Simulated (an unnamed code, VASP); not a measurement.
**Two plane-wave programs on TeAs2**

```
CELL_PARAMETERS angstrom
-3.55645 3.55645 2.94052
3.55645 -3.55645 2.94052
3.55645 3.55645 -2.94052
ATOMIC_POSITIONS crystal
Te 0.75000 0.25000 0.50000
Te 0.00000 0.00000 0.00000
As 0.37500 0.62500 0.25000
As 0.37500 0.12500 0.75000
As 0.37500 0.62500 0.75000
As 0.87500 0.62500 0.25000
```

Alike in both runs: task single point; functional PBE; k mesh 4 × 4 × 4; occupations gaussian, width 0.1 eV; no spin polarisation.

|  | VASP | unnamed code |
| --- | --- | --- |
| version | VASP 6.6.1 | unnamed code |
| potentials or method | VASP PAW PBE potentials, release 64 (Te, As) | scalar-relativistic, plane waves, PAW |
| plane-wave cutoff (eV) | 520 | 420 |
| valence electrons in the cell | 32 | 92 |

```tsv
	VASP	unnamed code	unnamed code less VASP
gap on the k mesh at the Fermi level (eV)	none	none	-
pressure (GPa)	-1.4	-1.4	-0.02
traceless stress, the component that is largest in VASP (GPa)	-0.61	-0.63	-0.017
```

A gap of «none» marks a metal or a gap that the smearing closes. VASP's potentials hold 32 valence electrons a cell and the unnamed code's 92, so a difference there can come from the potentials and not from the codes.

Neither program's run includes spin-orbit coupling.

Cost of the runs:

- unnamed code: 2.1 s of wall time on 1 thread of an AMD EPYC 9R45 (Zen 5), started by `dft run input.yaml --threads 1 --pin off --max-ram 2560MiB --backend cpu --events-out ev --progress --plain --runs-dir out`.

Each time is that of a single run on a host shared with other jobs, which can slow it. A run may also have computed things that aren't shown. The unnamed code was a development build.
